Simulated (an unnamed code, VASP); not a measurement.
**La3N2 in VASP and in the unnamed code**

```
La N
1.0
     6.26501   -1.84395   -0.16167
     6.26501    1.84395   -0.16167
    -2.19079    0.00000    4.91791
La N
3 2
Direct
  0.21706 0.42206 0.31969
  0.57794 0.78294 0.68031
  0.89604 0.10396 0.00000
  0.56718 0.77236 0.16983
  0.22764 0.43282 0.83017
```

Change from the starting cell: the structure that the rattled cell fell into.

Alike in both runs: functional PBE; k mesh 4 × 4 × 4; occupations gaussian, width 0.1 eV; no spin polarisation.

The unnamed code relaxed the structure, and its values are those at the end. VASP's run is a single point on that final structure, the one shown.

```csv
,VASP,unnamed code
version,VASP 6.6.1,unnamed code
potentials or method,"VASP PAW PBE potentials, release 64 (La, N), cutoff 520 eV","scalar-relativistic, plane waves, PAW"
valence electrons in the cell,43,43
```

|  | VASP | unnamed code | unnamed code less VASP |
| --- | --- | --- | --- |
| gap on the k mesh at the Fermi level (eV) | none | none | - |
| pressure (GPa) | -0.2 | -0.1 | +0.11 |
| rms of the force components (eV/Å) | 0.007 | 0.005 | -0.0017 |

A gap of «none» marks a metal or a gap that the smearing closes.

The k mesh is coarse, so the values compare programs but aren't converged. Spin-orbit coupling is off throughout.

How long it took:

|  | VASP | unnamed code |
| --- | --- | --- |
| wall time | not given | 65 s |
| run on | 1 core | 1 thread |
| processor | Intel Xeon Platinum 8488C (Sapphire Rapids) | Intel Xeon 6975P-C (Granite Rapids) |
| launch command | `mpirun -np 1 vasp_std > vasp.out` | `dft run input.yaml --threads 1 --pin off --max-ram 2560MiB --backend cpu --events-out ev --progress --plain --runs-dir out` |

Each run was timed once on a shared host, so it is rough. The unnamed code's time covers its whole relaxation, of 13 steps. The unnamed code was a development build. These times show the scale of the cost.
